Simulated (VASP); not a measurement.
# FeAs7O12 (a cell with a defect) in VASP: electric field gradients with PBE

Aim: the electric field gradients of FeAs7O12 (a cell with a defect) with PBE.

Program: VASP 6.6.1. These are calculated values, not measurements. Logs are shortened: lines on timing, memory, paths and dates and some standing lists are left out, and cuts for length are marked.

## (1) The cell of the first run

The cell holds a defect, 20 atoms: a = 7.882 Å, b = 7.882 Å, c = 7.882 Å, α = 60.00°, β = 60.00°, γ = 60.00°.

## (2) Electric field gradients, PBE, collinear spin, ferromagnetic start

Input file INCAR:

```
SYSTEM = FeAs7O12
  PREC = Accurate
  ENCUT = 520
  EDIFF = 1E-8
  ISMEAR = -1
  SIGMA = 0.01
  LREAL = Auto
  LASPH = .True.
  NELM = 150
  ALGO = Normal
  ISIF = 2
  LWAVE = .False.
  LCHARG = .False.
  ISPIN = 2
  MAGMOM = 5 0 0 0 0 0 0 0 0 0 0 0 0 0 0 0 0 0 0 0
  LORBIT = 11
  LMAXMIX = 4
  GGA = PE
  LEFG = .True.
  NBANDS = 78
```

Input file KPOINTS:

```
Automatic mesh
0
Gamma
  3 3 3
  0 0 0
```

Input file POSCAR:

```
FeAs7O12
1.0
    0.0000000000      5.5736127519      5.5736127519
    5.5736127519      0.0000000000      5.5736127519
    5.5736127519      5.5736127519      0.0000000000
Fe As O
1 7 12
Direct
    0.3529114200      0.3529114200      0.3529114200
    0.3087342600      0.8970885800      0.8970885800
    0.8970885800      0.8970885800      0.3087342600
    0.8970885800      0.3087342600      0.8970885800
    0.3529114200      0.3529114200      0.9412657400
    0.3529114200      0.9412657400      0.3529114200
    0.9412657400      0.3529114200      0.3529114200
    0.8970885800      0.8970885800      0.8970885800
    0.4237480000      0.0762520000      0.4237480000
    0.1737480000      0.8262520000      0.1737480000
    0.4237480000      0.4237480000      0.0762520000
    0.0762520000      0.4237480000      0.4237480000
    0.4237480000      0.0762520000      0.0762520000
    0.0762520000      0.0762520000      0.4237480000
    0.8262520000      0.8262520000      0.1737480000
    0.1737480000      0.1737480000      0.8262520000
    0.0762520000      0.4237480000      0.0762520000
    0.8262520000      0.1737480000      0.1737480000
    0.1737480000      0.8262520000      0.8262520000
    0.8262520000      0.1737480000      0.8262520000
```

Potentials or basis: VASP PAW PBE potentials, release 64 (Fe, As, O).

On the command line:

```
$ cat potpaw_PBE.64/Fe/POTCAR potpaw_PBE.64/As/POTCAR potpaw_PBE.64/O/POTCAR > POTCAR
$ mpirun -np 1 vasp_std > vasp.out
```

OUTCAR:

```text
SYSTEM = FeAs7O12
   PREC = Accurate
   ENCUT = 520
   EDIFF = 1E-8
   ISMEAR = -1
   LREAL = Auto
   LASPH = .True.
   NELM = 150
   ISIF = 2
   ISPIN = 2
   LORBIT = 11
   GGA = PE

 ion  position               nearest neighbor table
   1  0.353  0.353  0.353-   9 1.80  11 1.80  12 1.80
   2  0.309  0.897  0.897-  10 1.80  16 1.80  19 1.80
   3  0.897  0.897  0.309-  10 1.80  18 1.80  15 1.80
   4  0.897  0.309  0.897-  16 1.80  18 1.80  20 1.80
   5  0.353  0.353  0.941-  13 1.80  17 1.80  11 1.80
   6  0.353  0.941  0.353-  13 1.80  14 1.80   9 1.80
   7  0.941  0.353  0.353-  14 1.80  17 1.80  12 1.80
   8  0.897  0.897  0.897-  15 1.80  19 1.80  20 1.80
   9  0.424  0.076  0.424-   1 1.80   6 1.80
  10  0.174  0.826  0.174-   2 1.80   3 1.80
  11  0.424  0.424  0.076-   1 1.80   5 1.80
  12  0.076  0.424  0.424-   1 1.80   7 1.80
  13  0.424  0.076  0.076-   6 1.80   5 1.80
  14  0.076  0.076  0.424-   6 1.80   7 1.80
  15  0.826  0.826  0.174-   8 1.80   3 1.80
  16  0.174  0.174  0.826-   2 1.80   4 1.80
  17  0.076  0.424  0.076-   7 1.80   5 1.80
  18  0.826  0.174  0.174-   4 1.80   3 1.80
  19  0.174  0.826  0.826-   8 1.80   2 1.80
  20  0.826  0.174  0.826-   8 1.80   4 1.80

  LATTYP: Found a face centered cubic cell.
 ALAT       =    11.1472255038

  Lattice vectors:

 A1 = (   0.0000000000,   5.5736127519,   5.5736127519)
 A2 = (   5.5736127519,   0.0000000000,   5.5736127519)
 A3 = (   5.5736127519,   5.5736127519,   0.0000000000)

Analysis of symmetry for initial positions (statically):
=====================================================================
 Subroutine PRICEL returns:
 Original cell was already a primitive cell.

 Routine SETGRP: Setting up the symmetry group for a
 face centered cubic supercell.

 Subroutine GETGRP returns: Found  6 space group operations
 (whereof  6 operations were pure point group operations)
 out of a pool of 48 trial point group operations.

The static configuration has the point symmetry C_3v.

Analysis of symmetry for dynamics (positions and initial velocities):
=====================================================================
 Subroutine PRICEL returns:
 Original cell was already a primitive cell.

 Routine SETGRP: Setting up the symmetry group for a
 face centered cubic supercell.

 Subroutine GETGRP returns: Found  6 space group operations
 (whereof  6 operations were pure point group operations)
 out of a pool of 48 trial point group operations.

The dynamic configuration has the point symmetry C_3v.

Analysis of structural, dynamic, and magnetic symmetry:
=====================================================================
 Subroutine PRICEL returns:
 Original cell was already a primitive cell.

 Routine SETGRP: Setting up the symmetry group for a
 face centered cubic supercell.

 Subroutine GETGRP returns: Found  6 space group operations
 (whereof  6 operations were pure point group operations)
 out of a pool of 48 trial point group operations.

The overall configuration has the point symmetry C_3v.

 Subroutine INISYM returns: Found  6 space group operations
 (whereof  6 operations are pure point group operations),
 and found     1 'primitive' translations

----------------------------------------------------------------------------------------

                                     Primitive cell

  volume of cell :     346.2903

  direct lattice vectors                    reciprocal lattice vectors
     0.000000000  5.573612752  5.573612752    -0.089708421  0.089708421  0.089708421
     5.573612752  0.000000000  5.573612752     0.089708421 -0.089708421  0.089708421
     5.573612752  5.573612752  0.000000000     0.089708421  0.089708421 -0.089708421

  length of vectors
     7.882278745  7.882278745  7.882278745     0.155379543  0.155379543  0.155379543

  position of ions in fractional coordinates (direct lattice)
     0.352911420  0.352911420  0.352911420
     0.308734260  0.897088580  0.897088580
     0.897088580  0.897088580  0.308734260
     0.897088580  0.308734260  0.897088580
     0.352911420  0.352911420  0.941265740
     0.352911420  0.941265740  0.352911420
[... 12 lines left out ...]
     0.173748000  0.826252000  0.826252000
     0.826252000  0.173748000  0.826252000

  ion indices of the primitive-cell ions
   primitive index   ion index
                 1           1
                 2           2
[... 91 lines left out ...]
     AMIX_MAG =   1.60;   BMIX_MAG =  1.00
  volume/ion in A,a.u.               =      17.31       116.84
  Fermi-wavevector in a.u.,A,eV,Ry     =   1.133689  2.142362 17.486903  1.285251
  Thomas-Fermi vector in A             =   2.270392
   LORBIT       =     11    0 simple, 1 ext, 2 COOP (PROOUT), +10 PAW based schemes
   GGA     = PE    functional components
   LHFCALC =     F    Hartree Fock is set to
   AEXX    =    0.0000 exact exchange contribution
   IVDW    =     0    specifies the selected vdW correction
   LEPSILON=     F    determine dielectric tensor
   LRPA    =     F    only Hartree local field effects (RPA)
 spin polarized calculation
  energy-cutoff  :      520.00
  volume of cell :      346.29
 maximum number of plane-waves:      9377
 NGX is ok and might be reduce to    60

 number of electron     115.0000010 magnetization       4.9999801

 Free energy of the ion-electron system (eV)
  ---------------------------------------------------
  ext. energy  EPLUGINS =         0.00000000
  ---------------------------------------------------
  free energy    TOTEN  =      -122.46967359 eV

  energy without entropy =     -122.46967359  energy(sigma->0) =     -122.46967359

 E-fermi :   1.7001     XC(G=0):  -8.5158

 val. band max:        1.4506205054   @ k =   0.3333   0.0000   0.0000
 cond. band min:       2.0669009701   @ k =   0.0000   0.0000   0.0000
 fundamental gap:      0.6162804648
 Fermi energy:         1.7000822057

 spin component 1

 k-point     1 :       0.0000    0.0000    0.0000
  band No.  band energies     occupation
      1     -19.4370      1.00000
      2     -18.8913      1.00000
      3     -17.9007      1.00000
      4     -17.9007      1.00000
      5     -17.8960      1.00000
      6     -17.7280      1.00000
[... 421 lines left out ...]
     68       6.2256      0.00000
     69       6.4710      0.00000
 Fermi energy:         1.7000822057

 spin component 2

 k-point     1 :       0.0000    0.0000    0.0000
  band No.  band energies     occupation
      1     -19.4169      1.00000
      2     -18.8173      1.00000
      3     -17.8928      1.00000
      4     -17.8928      1.00000
      5     -17.8891      1.00000
      6     -17.6103      1.00000
[... 421 lines left out ...]
     68       6.2503      0.00000
     69       6.5343      0.00000
 [bands above 69 left out]

------------------------ aborting loop because EDIFF is reached ----------------------------------------

  FORCE on cell =-STRESS in cart. coord.  units (eV):
  Direction    XX          YY          ZZ          XY          YZ          ZX
  --------------------------------------------------------------------------------------
  -------------------------------------------------------------------------------------
  Total       10.3336412     10.3336412     10.3336412     -1.8256867     -1.8256867     -1.8256867
  in kB       47.8105335     47.8105335     47.8105335     -8.4468829     -8.4468829     -8.4468829
  external PRESSURE =      47.8105335 kB  Pullay stress =       0.0000000 kB

 VOLUME and BASIS-vectors are now :
 -----------------------------------------------------------------------------
  energy-cutoff  :      520.00
  volume of cell :      346.29
      direct lattice vectors                 reciprocal lattice vectors
     0.000000000  5.573612752  5.573612752    -0.089708421  0.089708421  0.089708421
     5.573612752  0.000000000  5.573612752     0.089708421 -0.089708421  0.089708421
     5.573612752  5.573612752  0.000000000     0.089708421  0.089708421 -0.089708421

 POSITION                                       TOTAL-FORCE (eV/Angst)
 -----------------------------------------------------------------------------------
      3.93398      3.93398      3.93398        -0.038127     -0.038127     -0.038127
     10.00005      6.72079      6.72079        -0.646539      0.410522      0.410522
      6.72079      6.72079     10.00005         0.410522      0.410522     -0.646539
      6.72079     10.00005      6.72079         0.410522     -0.646539      0.410522
      7.21324      7.21324      3.93398        -0.115510     -0.115510      0.802068
      7.21324      3.93398      7.21324        -0.115510      0.802068     -0.115510
[... 12 lines left out ...]
      9.21042      5.57361      5.57361        -0.562842      0.002804      0.002804
      5.57361      9.21042      5.57361         0.002804     -0.562842      0.002804
 -----------------------------------------------------------------------------------
    total drift:                               -0.002292     -0.002292     -0.002292

  FREE ENERGIE OF THE ION-ELECTRON SYSTEM (eV)
  ---------------------------------------------------
  free  energy   TOTEN  =      -122.4696735885 eV

  energy  without entropy=     -122.4696735885  energy(sigma->0) =     -122.46967359

 Electric field gradients (V/A^2)
---------------------------------------------------------------------
 ion       V_xx      V_yy      V_zz      V_xy      V_xz      V_yz
---------------------------------------------------------------------
   1      -0.000    -0.000    -0.000    64.253    64.253    64.253
   2       3.687    -1.843    -1.843   126.382   126.382  -130.304
   3      -1.843    -1.843     3.687  -130.304   126.382   126.382
   4      -1.843     3.687    -1.843   126.382  -130.304   126.382
   5      -9.094    -9.094    18.188  -139.662   116.905   116.905
   6      -9.094    18.188    -9.094   116.905  -139.662   116.905
[... 12 lines left out ...]
  19     -15.676     7.838     7.838     0.705     0.705   110.490
  20       7.838   -15.676     7.838     0.705   110.490     0.705
---------------------------------------------------------------------

 Electric field gradients after diagonalization (V/A^2)
 (convention: |V_zz| > |V_xx| > |V_yy|)
----------------------------------------------------------------------
 ion       V_xx      V_yy      V_zz     asymmetry (V_yy - V_xx)/ V_zz
----------------------------------------------------------------------
   1     -64.253   -64.253   128.507       0.000
   2     128.461   126.970  -255.431       0.006
   3     128.461   126.970  -255.431       0.006
   4     128.461   126.970  -255.431       0.006
   5     130.568   119.922  -250.490       0.043
   6     130.568   119.922  -250.490       0.043
[... 12 lines left out ...]
  19    -102.652   -15.684   118.335       0.735
  20    -102.652   -15.684   118.335       0.735
----------------------------------------------------------------------

           NMR quadrupolar parameters

 Cq : quadrupolar parameter    Cq=e*Q*V_zz/h
 eta: asymmetry parameters     (V_yy - V_xx)/ V_zz
 Q  : nuclear electric quadrupole moment in mb (millibarn)
----------------------------------------------------------------------
 ion       Cq(MHz)       eta       Q (mb)
----------------------------------------------------------------------
   1       0.311       0.000       1.000
   2      -0.618       0.006       1.000
   3      -0.618       0.006       1.000
   4      -0.618       0.006       1.000
   5      -0.606       0.043       1.000
   6      -0.606       0.043       1.000
[... 12 lines left out ...]
  19       0.286       0.735       1.000
  20       0.286       0.735       1.000
----------------------------------------------------------------------

 total charge

# of ion       s       p       d       tot
------------------------------------------
    1        0.401   0.521   6.091   7.013
    2        1.303   1.196   0.194   2.693
    3        1.303   1.196   0.194   2.693
    4        1.303   1.196   0.194   2.693
    5        1.294   1.209   0.194   2.697
    6        1.294   1.209   0.194   2.697
[... 12 lines left out ...]
   19        1.575   3.499   0.000   5.074
   20        1.575   3.499   0.000   5.074
--------------------------------------------------
tot         28.395  50.774   7.448  86.616

 magnetization (x)

# of ion       s       p       d       tot
------------------------------------------
    1        0.020   0.092   3.606   3.718
    2        0.001   0.002   0.000   0.003
    3        0.001   0.002   0.000   0.003
    4        0.001   0.002   0.000   0.003
    5        0.001   0.012   0.004   0.016
    6        0.001   0.012   0.004   0.016
[... 12 lines left out ...]
   19        0.000   0.004   0.000   0.004
   20        0.000   0.004   0.000   0.004
--------------------------------------------------
tot          0.056   0.908   3.618   4.582
```

Run time: 25 min. Hardware: 1 thread of Oxide Virtual Turin-like, shared host; peak memory 0.73 GiB.

What came out:

```
Free energy                                           : -122.4697 eV
Pressure                                              : 4.8 GPa
Largest force                                         : 1.181 eV/Å
Band gap on the k mesh                                : 0.62 eV
Net moment                                            : 5.00 μB per cell
Site moments                                          : Fe +3.72; As +0.00, +0.02 (each value once); O +0.24, +0.01, +0.02, +0.00 (each value once) μB
Largest electric field gradient by atom               : Fe +128.5; As -255.4, -250.5, -257.9 (each value once); O +102.1, +116.0, +117.0, +118.3 (each value once) V/Å²
Valence electrons inside the program's atomic spheres : Fe 7.01; As 2.69, 2.70 (each value once); O 5.03, 5.07 (each value once)
```

Forces in eV/Å, atoms in the order of the input:
```
Fe  -0.038 -0.038 -0.038
As  -0.647  0.411  0.411
As   0.411  0.411 -0.647
As   0.411 -0.647  0.411
As  -0.116 -0.116  0.802
As  -0.116  0.802 -0.116
As   0.802 -0.116 -0.116
As  -0.411 -0.411 -0.411
O   -0.500  0.947 -0.500
O   -0.011  0.726 -0.011
O   -0.500 -0.500  0.947
O    0.947 -0.500 -0.500
O   -0.548  0.079  0.079
O    0.079  0.079 -0.548
O    0.003  0.003 -0.563
O   -0.011 -0.011  0.726
O    0.079 -0.548  0.079
O    0.726 -0.011 -0.011
O   -0.563  0.003  0.003
O    0.003 -0.563  0.003
```

Stress tensor (GPa, compression positive):
```
 4.78 -0.84 -0.84
-0.84  4.78 -0.84
-0.84 -0.84  4.78
```

Levels at points of the mesh, in eV from the valence-band top:
Spin up:
```csv
k point,band 57,band 58,band 59,band 60,band 61,band 62,band 63,band 64
"(0.00, 0.00, 0.00)",-1.27,-1.27,-0.02,-0.02,2.98,3.10,3.10,3.42
```
Spin down:
| k point | band 51 | band 52 | band 53 | band 54 | band 55 | band 56 | band 57 | band 58 | band 59 | band 60 |
| --- | --- | --- | --- | --- | --- | --- | --- | --- | --- | --- |
| (0.00, 0.00, 0.00) | -1.47 | -1.36 | -1.34 | -1.34 | -1.16 | 0.62 | 1.05 | 1.05 | 2.25 | 2.25 |

Electric field gradients, principal values (V/Å²):
| atom | least | middle | greatest (by size) |
| --- | --- | --- | --- |
| 1 Fe | -64.253 | -64.253 | 128.507 |
| 2 As | 126.970 | 128.461 | -255.431 |
| 3 As | 126.970 | 128.461 | -255.431 |
| 4 As | 126.970 | 128.461 | -255.431 |
| 5 As | 119.922 | 130.568 | -250.490 |
| 6 As | 119.922 | 130.568 | -250.490 |
| 7 As | 119.922 | 130.568 | -250.490 |
| 8 As | 128.932 | 128.932 | -257.864 |
| 9 O | -24.893 | -77.163 | 102.055 |
| 10 O | -12.186 | -103.828 | 116.014 |
| 11 O | -24.893 | -77.163 | 102.055 |
| 12 O | -24.893 | -77.163 | 102.055 |
| 13 O | -17.512 | -99.455 | 116.968 |
| 14 O | -17.512 | -99.455 | 116.968 |
| 15 O | -15.684 | -102.652 | 118.335 |
| 16 O | -12.186 | -103.828 | 116.014 |
| 17 O | -17.512 | -99.455 | 116.968 |
| 18 O | -12.186 | -103.828 | 116.014 |
| 19 O | -15.684 | -102.652 | 118.335 |
| 20 O | -15.684 | -102.652 | 118.335 |

Caveat: without QUAD_EFG the Cq values of the log hold for a quadrupole moment of 1 mb, not for the nuclei.
